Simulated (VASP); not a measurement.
# Ga16As15 (a cell with a defect): single point with PBE

The system is Ga16As15 (a cell with a defect).

```
Ga As
1.0
    -5.66497    5.66497   -5.66497
     5.66497    5.66497    5.66497
     5.66497   -5.66497   -5.66497
Ga As
16 15
Direct
  0.06483 0.07128 0.06957
  0.00068 0.24761 0.74680
  0.99997 0.49852 0.49786
  0.99561 0.74773 0.24487
  0.24353 0.99905 0.74514
  0.24163 0.24052 0.48458
  0.24290 0.49602 0.24271
  0.24329 0.74785 0.99471
  0.49432 0.99605 0.49536
  0.49862 0.24235 0.24384
  0.49732 0.49833 0.99773
  0.50561 0.75324 0.75191
  0.74438 0.99929 0.24447
  0.74654 0.24599 0.00056
  0.75148 0.50951 0.75241
  0.75248 0.75471 0.50596
  0.00336 0.99875 0.76778
  0.99600 0.24405 0.49259
  0.99614 0.49467 0.24602
  0.00167 0.76300 0.00117
  0.24539 0.99458 0.49322
  0.24720 0.49515 0.99592
  0.25071 0.74817 0.74830
  0.49238 0.99287 0.24571
  0.49298 0.24513 0.99460
  0.49261 0.49044 0.73941
  0.49613 0.73876 0.49559
  0.76499 0.99844 0.00291
  0.74765 0.24174 0.74757
  0.74478 0.49386 0.49535
  0.74839 0.74827 0.24854
```

```
Program             : VASP 6.6.1
Task                : single point
Functional          : PBE
Potentials or basis : VASP PAW PBE potentials, release 64 (Ga_d, As)
Cutoff              : 400 eV
k mesh              : 1 × 1 × 1, shifted
Occupations         : fermi-dirac, width 0.01 eV
Spin                : no spin polarisation
```

```
Largest force : 0.024 eV/Å
```

Forces in eV/Å, atoms in the order of the input:
```
Ga   0.005  0.013 -0.008
Ga  -0.006 -0.001  0.000
Ga  -0.004  0.003  0.002
Ga  -0.009  0.002  0.005
Ga   0.002  0.000  0.006
Ga  -0.001  0.007  0.007
Ga  -0.016 -0.015 -0.010
Ga  -0.002  0.002 -0.003
Ga  -0.001 -0.001  0.001
Ga   0.007 -0.005  0.005
Ga  -0.002  0.003  0.004
Ga   0.000  0.004  0.001
Ga  -0.002  0.001  0.003
Ga   0.003 -0.003  0.003
Ga  -0.005 -0.001  0.005
Ga  -0.006  0.000  0.004
As   0.009  0.008 -0.014
As  -0.007  0.000  0.005
As   0.006  0.000  0.006
As   0.016  0.003 -0.010
As  -0.002 -0.004  0.002
As   0.000  0.004  0.006
As   0.003  0.001  0.000
As   0.000 -0.010  0.003
As  -0.006 -0.006  0.000
As   0.005  0.007 -0.011
As   0.006  0.005  0.000
As   0.005 -0.007 -0.006
As  -0.001 -0.001 -0.006
As  -0.001 -0.004  0.005
As   0.006 -0.006 -0.006
```

Levels at points of the mesh, in eV from the Fermi level:
```tsv
k point	band 136	band 137	band 138	band 139	band 140	band 141	band 142	band 143	band 144	band 145
(0.25, 0.25, 0.25)	-0.66	-0.14	-0.13	-0.08	-0.03	0.03	1.42	1.55	1.62	2.09
```

Run time: 3.7 min on 1 thread of Intel(R) Xeon(R) Processor (Emerald Rapids), with other jobs on the host, peak memory 0.56 GiB.

Caveat: the k points lie up to 0.78 Å⁻¹ apart; the cell carries a net charge on a neutralising background, which shifts energy and pressure; the cell is charged against a uniform background, so pressure and absolute levels hang on convention.
